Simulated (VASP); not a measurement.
Input of a VASP 6.6.1 run:

File INCAR:

```
PREC = Accurate ; ENCUT = 600
EDIFF = 1E-6 ; ISMEAR = 0
SIGMA = 0.01 ; LREAL = F
LASPH = T ; NELM = 120
ALGO = Normal ; ISIF = 2
LWAVE = F ; LCHARG = T
GGA = PE ; LELF = T
LVHAR = T ; NBANDS = 11
GGA_COMPAT = F
```

Contents of KPOINTS:

```
regular mesh
0
Gamma
  9 9 9
```

POSCAR

```
MgO
1.0
    0.0000000000      2.0970010000      2.0970010000
    2.0970010000      0.0000000000      2.0970010000
    2.0970010000      2.0970010000      0.0000000000
Mg O
1 1
Direct
    0.0000000000      0.0000000000      0.0000000000
    0.5000000000      0.5000000000      0.5000000000
```

Potentials or basis: VASP PAW PBE potentials, release 64 (Mg, O).

Launch:

```console
$ cat potpaw_PBE.64/Mg/POTCAR potpaw_PBE.64/O/POTCAR > POTCAR
$ mpirun -np 1 vasp_std > vasp.out
```

**Question.** What does it give for the band gap on the k mesh?

**Answer.** 4.85 eV.

**Question.** What does it give for the pressure?

**Answer.** 5.9 GPa.

Caveat: the cell stands under pressure.

The PBE single point behind this (2 atoms in its input) took 8.6 s on one MPI rank of Intel Xeon 8481C. The host was shared with other jobs, which can slow a run.
